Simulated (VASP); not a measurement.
# SnOs2 (Pnnm) in VASP: single point with PBE

Aim: the single point of SnOs2 with PBE.

All numbers are computed with VASP 6.6.1; they aren't measurements. Logs are shortened: lines on timing, memory, paths and dates and some standing lists are left out, and cuts for length are marked.

## 1. The cell of the first run

It takes space group Pnnm (No. 58, orthorhombic). Conventional cell: a = 5.417 Å, b = 5.582 Å, c = 3.646 Å, α = 90.00°, β = 90.00°, γ = 90.00°. Within 3.1 Å of Sn (site symmetry 2/m) lie 6 Os at 2.35 to 2.40 Å. Os (site symmetry m) has 3 Sn at 2.35 to 2.40 Å and 1 Os at 3.12 Å within 3.2 Å.

## 2. Single point, PBE

The input, INCAR:

```
SYSTEM = SnOs2
ALGO = Normal
EDIFF = 1E-6
ENCUT = 600
GGA = PE
GGA_COMPAT = .FALSE.
ISIF = 2
ISMEAR = 0
LASPH = .TRUE.
LCHARG = .FALSE.
LREAL = .FALSE.
LWAVE = .FALSE.
NBANDS = 39
NELM = 120
PREC = Accurate
SIGMA = 0.1
```

The input, KPOINTS:

```
k-points
0
G
  4 4 6
  0 0 0
```

The input, POSCAR:

```
SnOs2
1.0
    5.4170365337      0.0000000000      0.0000000000
    0.0000000000      5.5819783513      0.0000000000
    0.0000000000      0.0000000000      3.6460822823
Sn Os
2 4
Direct
    0.5000000000      0.5000000000      0.5000000000
    0.0000000000      0.0000000000      0.0000000000
    0.2250000000      0.8250000000      0.5000000000
    0.7250000000      0.6750000000      0.0000000000
    0.7750000000      0.1750000000      0.5000000000
    0.2750000000      0.3250000000      0.0000000000
```

Potentials or basis: VASP PAW PBE potentials, release 64 (Sn_d, Os).

Started as:

```bash
$ cat potpaw_PBE.64/Sn_d/POTCAR potpaw_PBE.64/Os/POTCAR > POTCAR
$ mpirun -np 1 vasp_std > vasp.out
```

OUTCAR:

```text
SYSTEM = SnOs2
   EDIFF = 1E-6
   ENCUT = 600
   GGA = PE
   ISIF = 2
   ISMEAR = 0
   LASPH = .TRUE.
   LREAL = .FALSE.
   NELM = 120
   PREC = Accurate

 ion  position               nearest neighbor table
   1  0.500  0.500  0.500-   3 2.35   5 2.35   4 2.40   6 2.40   4 2.40   6 2.40
   2  0.000  0.000  0.000-   4 2.35   6 2.35   5 2.40   3 2.40   3 2.40   5 2.40
   3  0.225  0.825  0.500-   1 2.35   2 2.40   2 2.40   5 3.12   6 3.34   6 3.34   6 3.34   6 3.34
                             4 3.37   4 3.37   4 3.37   4 3.37
   4  0.725  0.675  0.000-   2 2.35   1 2.40   1 2.40   6 3.12   5 3.34   5 3.34   5 3.34   5 3.34
                             3 3.37   3 3.37   3 3.37   3 3.37
   5  0.775  0.175  0.500-   1 2.35   2 2.40   2 2.40   3 3.12   4 3.34   4 3.34   4 3.34   4 3.34
                             6 3.37   6 3.37   6 3.37   6 3.37
   6  0.275  0.325  0.000-   2 2.35   1 2.40   1 2.40   4 3.12   3 3.34   3 3.34   3 3.34   3 3.34
                             5 3.37   5 3.37   5 3.37   5 3.37

  LATTYP: Found a simple orthorhombic cell.
 ALAT       =     3.6460822823
 B/A-ratio  =     1.4857142857
 C/A-ratio  =     1.5309523810

  Lattice vectors:

 A1 = (   0.0000000000,   0.0000000000,   3.6460822823)
 A2 = (   5.4170365337,   0.0000000000,   0.0000000000)
 A3 = (   0.0000000000,   5.5819783513,   0.0000000000)

Analysis of symmetry for initial positions (statically):
=====================================================================
 Subroutine PRICEL returns:
 Original cell was already a primitive cell.

 Routine SETGRP: Setting up the symmetry group for a
 simple orthorhombic supercell.

 Subroutine GETGRP returns: Found  8 space group operations
 (whereof  4 operations were pure point group operations)
 out of a pool of  8 trial point group operations.

The static configuration has the point symmetry C_2h.
 The point group associated with its full space group is D_2h.

Analysis of symmetry for dynamics (positions and initial velocities):
=====================================================================
 Subroutine PRICEL returns:
 Original cell was already a primitive cell.

 Routine SETGRP: Setting up the symmetry group for a
 simple orthorhombic supercell.

 Subroutine GETGRP returns: Found  8 space group operations
 (whereof  4 operations were pure point group operations)
 out of a pool of  8 trial point group operations.

The dynamic configuration has the point symmetry C_2h.
 The point group associated with its full space group is D_2h.

 Subroutine INISYM returns: Found  8 space group operations
 (whereof  4 operations are pure point group operations),
 and found     1 'primitive' translations

----------------------------------------------------------------------------------------

                                     Primitive cell

  volume of cell :     110.2494

  direct lattice vectors                    reciprocal lattice vectors
     5.417036534  0.000000000  0.000000000     0.184602779  0.000000000  0.000000000
     0.000000000  5.581978351  0.000000000     0.000000000  0.179147954  0.000000000
     0.000000000  0.000000000  3.646082282     0.000000000  0.000000000  0.274266986

  length of vectors
     5.417036534  5.581978351  3.646082282     0.184602779  0.179147954  0.274266986

  position of ions in fractional coordinates (direct lattice)
     0.500000000  0.500000000  0.500000000
     0.000000000  0.000000000  0.000000000
     0.225000000  0.825000000  0.500000000
     0.725000000  0.675000000  0.000000000
     0.775000000  0.175000000  0.500000000
     0.275000000  0.325000000  0.000000000

  ion indices of the primitive-cell ions
   primitive index   ion index
                 1           1
                 2           2
                 3           3
                 4           4
                 5           5
                 6           6

----------------------------------------------------------------------------------------

 KPOINTS: k-points

Automatic generation of k-mesh.
 Grid dimensions read from file:
 generate k-points for:    4    4    6

 Generating k-lattice:

  Cartesian coordinates                     Fractional coordinates (reciprocal lattice)
     0.046150695  0.000000000  0.000000000     0.250000000  0.000000000  0.000000000
     0.000000000  0.044786988  0.000000000     0.000000000  0.250000000  0.000000000
     0.000000000  0.000000000  0.045711164     0.000000000  0.000000000  0.166666667

  Length of vectors
     0.046150695  0.044786988  0.045711164

  Shift w.r.t. Gamma in fractional coordinates (k-lattice)
     0.000000000  0.000000000  0.000000000

 Subroutine IBZKPT returns following result:
 ===========================================

 Found     36 irreducible k-points:

 Following reciprocal coordinates:
            Coordinates               Weight
  0.000000  0.000000  0.000000      1.000000
  0.250000  0.000000  0.000000      2.000000
  0.500000  0.000000  0.000000      1.000000
  0.000000  0.250000  0.000000      2.000000
  0.250000  0.250000  0.000000      4.000000
  0.500000  0.250000  0.000000      2.000000
[... 16 lines left out ...]
  0.250000  0.250000  0.333333      8.000000
  0.500000  0.250000  0.333333      4.000000
 [... further k-points ...]
   k-points           NKPTS =     36   k-points in BZ     NKDIM =     36   number of bands    NBANDS=     39
   number of dos      NEDOS =    301   number of ions     NIONS =      6
   total plane-waves  NPLWV =  69120
   dimension x,y,z NGX =    48 NGY =   48 NGZ =   30
   dimension x,y,z NGXF=    96 NGYF=   96 NGZF=   60
   ions per type =               2   4
   NGX,Y,Z   is equivalent  to a cutoff of  14.73, 14.30, 13.68 a.u.
   NGXF,Y,Z  is equivalent  to a cutoff of  29.46, 28.59, 27.36 a.u.
 SYSTEM =  SnOs2
   PREC   = accura    normal or accurate (medium, high low for compatibility)
   ISTART =      0    job   : 0-new  1-cont  2-samecut
   ICHARG =      2    charge: 1-file 2-atom 10-const
   ISPIN  =      1    spin polarized calculation?
   LNONCOLLINEAR =      F non collinear calculations
   LSORBIT =      F    spin-orbit coupling
   LASPH  =      T    aspherical Exc in radial PAW
   ENCUT  =  600.0 eV  44.10 Ry    6.64 a.u.  10.82 11.15  7.28*2*pi/ulx,y,z
   NELM   =    120;   NELMIN=  2; NELMDL= -5     # of ELM steps
   EDIFF  = 0.1E-05   stopping-criterion for ELM
   LREAL  =      F    real-space projection
   EDIFFG = 0.1E-04   stopping-criterion for IOM
   NSW    =      0    number of steps for IOM
   IBRION =     -1    ionic relax: 0-MD 1-quasi-New 2-CG
   NFREE  =      0    steps in history (QN), initial steepest desc. (CG)
   ISIF   =      2    stress and relaxation
   ISYM   =      2    0-nonsym 1-usesym 2-fastsym
   POTIM  = 0.5000    time-step for ionic-motion
   TEBEG  =    0.0;   TEEND  =   0.0 temperature during run
   PSTRESS=    0.0 pullay stress
   NELECT =      60.0000    total number of electrons
   NUPDOWN=      -1.0000    fix difference up-down
   EMIN   =  10.00;   EMAX   =-10.00  energy-range for DOS
   EFERMI =   0.00;   METHOD = LEGACY
   ISMEAR =     0;   SIGMA  =   0.10  broadening in eV -4-tet -1-fermi 0-gaus
   EFERMI_NEDOS =   21; number of points for ismear=-14 and -15
   IALGO  =     38    algorithm
   IMIX   =      4    mixing-type and parameters
     AMIX     =   0.40;   BMIX     =  1.00
     AMIX_MAG =   1.60;   BMIX_MAG =  1.00
  volume/ion in A,a.u.               =      18.37       124.00
  Fermi-wavevector in a.u.,A,eV,Ry     =   1.336595  2.525798 24.306615  1.786486
  Thomas-Fermi vector in A             =   2.465209
   LORBIT       =      0    0 simple, 1 ext, 2 COOP (PROOUT), +10 PAW based schemes
   GGA     = PE    functional components
   LHFCALC =     F    Hartree Fock is set to
   AEXX    =    0.0000 exact exchange contribution
   IVDW    =     0    specifies the selected vdW correction
   LEPSILON=     F    determine dielectric tensor
   LRPA    =     F    only Hartree local field effects (RPA)
 non-spin polarized calculation
 Gauss-broadening in eV      SIGMA  =   0.10
  energy-cutoff  :      600.00
  volume of cell :      110.25
 maximum number of plane-waves:      3722
 NGX is ok and might be reduce to    48

 number of electron      59.9999994 magnetization

 Free energy of the ion-electron system (eV)
  ---------------------------------------------------
  ext. energy  EPLUGINS =         0.00000000
  ---------------------------------------------------
  free energy    TOTEN  =       -35.39236133 eV

  energy without entropy =      -35.33084562  energy(sigma->0) =      -35.36160348

 E-fermi :   7.7100     XC(G=0): -12.1592

 val. band max:        7.7096977711   @ k =   0.2500   0.5000   0.0000
 cond. band min:       7.7113958374   @ k =   0.2500   0.2500   0.5000
 fundamental gap:      0.0016980663
 Fermi energy:         7.7099754263

 k-point     1 :       0.0000    0.0000    0.0000
  band No.  band energies     occupation
      1     -13.6692      2.00000
      2     -13.4604      2.00000
      3     -13.4581      2.00000
      4     -13.4576      2.00000
      5     -13.2776      2.00000
      6     -13.2699      2.00000
[... 31 lines left out ...]
     38      11.7239      0.00000
     39      12.6682      0.00000

 k-point     2 :       0.2500    0.0000    0.0000
  band No.  band energies     occupation
      1     -13.6360      2.00000
      2     -13.4849      2.00000
      3     -13.4553      2.00000
      4     -13.4532      2.00000
      5     -13.2774      2.00000
      6     -13.2736      2.00000
[... 31 lines left out ...]
     38      11.6270      0.00000
     39      14.7960      0.00000

 k-point     3 :       0.5000    0.0000    0.0000
  band No.  band energies     occupation
      1     -13.5577      2.00000
      2     -13.5577      2.00000
      3     -13.4492      2.00000
      4     -13.4492      2.00000
      5     -13.2752      2.00000
      6     -13.2752      2.00000
[... 31 lines left out ...]
     38      13.6438      0.00000
     39      14.9218      0.00000

 k-point     4 :       0.0000    0.2500    0.0000
  band No.  band energies     occupation
      1     -13.6363      2.00000
      2     -13.4854      2.00000
      3     -13.4555      2.00000
      4     -13.4531      2.00000
      5     -13.2776      2.00000
      6     -13.2735      2.00000
[... 31 lines left out ...]
     38      11.4992      0.00000
     39      14.6081      0.00000
[... 754 lines left out ...]
     38      11.7508      0.00000
     39      11.9929      0.00000

 k-point    23 :       0.2500    0.2500    0.3333
  band No.  band energies     occupation
      1     -13.5786      2.00000
      2     -13.5300      2.00000
      3     -13.4567      2.00000
      4     -13.4262      2.00000
      5     -13.2967      2.00000
      6     -13.2931      2.00000
[... 31 lines left out ...]
     38      11.5151      0.00000
     39      13.1934      0.00000

 k-point    24 :       0.5000    0.2500    0.3333
  band No.  band energies     occupation
      1     -13.5556      2.00000
      2     -13.5556      2.00000
      3     -13.4415      2.00000
      4     -13.4415      2.00000
      5     -13.2932      2.00000
      6     -13.2932      2.00000
[... 31 lines left out ...]
     38      11.9261      0.00000
     39      13.2910      0.00000

 [... further k-points ...]
[... 5 lines left out ...]
  --------------------------------------------------------------------------------------
  -------------------------------------------------------------------------------------
  Total       23.3507680     25.6665749     34.7651744      0.0000000      0.0000000      0.0000000
  in kB      339.3402492    372.9942371    505.2177700      0.0000000      0.0000000      0.0000000
  external PRESSURE =     405.8507521 kB  Pullay stress =       0.0000000 kB

 VOLUME and BASIS-vectors are now :
 -----------------------------------------------------------------------------
  energy-cutoff  :      600.00
  volume of cell :      110.25
      direct lattice vectors                 reciprocal lattice vectors
     5.417036534  0.000000000  0.000000000     0.184602779  0.000000000  0.000000000
     0.000000000  5.581978351  0.000000000     0.000000000  0.179147954  0.000000000
     0.000000000  0.000000000  3.646082282     0.000000000  0.000000000  0.274266986

 POSITION                                       TOTAL-FORCE (eV/Angst)
 -----------------------------------------------------------------------------------
      2.70852      2.79099      1.82304         0.000000      0.000000      0.000000
      0.00000      0.00000      0.00000         0.000000      0.000000      0.000000
      1.21883      4.60513      1.82304         0.940859      1.271687      0.000000
      3.92735      3.76784      0.00000         0.940859     -1.271687      0.000000
      4.19820      0.97685      1.82304        -0.940859     -1.271687     -0.000000
      1.48969      1.81414      0.00000        -0.940859      1.271687     -0.000000
 -----------------------------------------------------------------------------------
    total drift:                               -0.000000     -0.000000     -0.000000

  FREE ENERGIE OF THE ION-ELECTRON SYSTEM (eV)
  ---------------------------------------------------
  free  energy   TOTEN  =       -35.3923613311 eV

  energy  without entropy=      -35.3308456242  energy(sigma->0) =      -35.36160348
```

It took 3.2 min on 1 thread of Intel Xeon (Emerald Rapids), shared host; peak memory 0.34 GiB.

Results:

```
Free energy            : -35.3924 eV
Pressure               : 40.6 GPa
Largest force          : 1.582 eV/Å
Band gap on the k mesh : zero (bands 30 and 31 overlap by 0.69 eV)
```

Forces in eV/Å, atoms in the order of the input:
```
Sn   0.000  0.000  0.000
Sn   0.000  0.000  0.000
Os   0.941  1.272  0.000
Os   0.941 -1.272  0.000
Os  -0.941 -1.272  0.000
Os  -0.941  1.272  0.000
```

Caveat: the stress differs along the axes, from 34 to 51 GPa; spin-orbit coupling is left out, which moves the levels of the heavy elements; forces of over 1 eV/Å act on the atoms, so gaps and moduli don't describe the material at rest.
